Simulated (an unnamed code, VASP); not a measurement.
**Two plane-wave programs on BeS**

File INCAR:

```
SYSTEM = BeS
PREC     = Accurate       ! precision mode
ENCUT    = 520            ! plane-wave cutoff, eV
EDIFF    = 1E-7           ! SCF threshold, eV
ISMEAR   = 0              ! smearing method
SIGMA    = 0.05           ! smearing width, eV
LREAL    = .False.        ! projectors in reciprocal space
LASPH    = .True.         ! aspherical terms in the spheres
NELM     = 120            ! most SCF steps
ALGO     = Normal         ! electronic algorithm
ISIF     = 2              ! what is computed and relaxed
LWAVE    = .False.        ! write WAVECAR
LCHARG   = .False.        ! write CHGCAR
GGA      = PE             ! functional
IBRION   = 2              ! ionic algorithm
NSW      = 50             ! ionic steps
EDIFFG   = -0.01          ! ionic threshold
GGA_COMPAT= .False.      
NELMIN   = 4
```

File KPOINTS:

```
regular mesh
0
Gamma
  8 8 8
  0 0 0
```

POSCAR

```
BeS
1.0
   -0.0325464317      2.4704813913      2.4704813913
    2.4379349596      0.0000000000      2.4379349596
    2.4053885279      2.4053885279      0.0325464317
Be S
1 1
Direct
    0.0000000000      0.0000000000      0.0000000000
    0.7500000000      0.7500000000      0.7500000000
```

Input for the unnamed code:

```yaml
crystal:
  lattice:
    - [-0.0325464317, 2.4704813913, 2.4704813913]
    - [2.4379349596, 0.0, 2.4379349596]
    - [2.4053885279, 2.4053885279, 0.0325464317]
  atoms:
    - { symbol: Be, position: [0.0, 0.0, 0.0] }
    - { symbol: S, position: [0.75, 0.75, 0.75] }
basis:
  ecutwfc: 520.0
kpoints:
  mp_grid: { grid: [8, 8, 8] }
hamiltonian:
  xc: pbe
  pseudopotentials: { kind: paw }
scf:
  occupations: { method: gaussian, width: 0.05 }
output:
  forces: true
  stress: true
  eigenvalues: true
relax:
  adjacent_minimum: "off"
  f_tol: 0.01
  max_steps: 30
```

Change from the starting cell: engineering shear strain xz -0.0267, engineering shear strain yz -0.0267.

Alike in both runs: task relaxation of the atoms; functional PBE; k mesh 8 × 8 × 8; occupations gaussian, width 0.05 eV; no spin polarisation.

|  | VASP | unnamed code |
| --- | --- | --- |
| version | VASP 6.6.1 | unnamed code |
| potentials or method | VASP PAW PBE potentials, release 64 (Be, S) | scalar-relativistic, plane waves, PAW |
| plane-wave cutoff (eV) | 520 | 520 |
| valence electrons in the cell | 8 | 8 |

|  | VASP | unnamed code | unnamed code less VASP |
| --- | --- | --- | --- |
| gap on the k mesh at the Fermi level, each at its own relaxed structure (eV) | 2.99 | 2.99 | 0.000 |

The unnamed code's warnings: stress scf threshold loose.

Run times:

- unnamed code: 34 s of wall time on 1 thread of an Arm Neoverse N1, started by `dft run input.yaml --threads 1 --pin off --max-ram 2048MiB --backend cpu --events-out ev --progress --plain --runs-dir out`.

Each time is that of a single run on a shared host, so it is rough. The unnamed code's time covers its whole relaxation, of 4 steps. The unnamed code was a development build. These times show the scale of the cost.
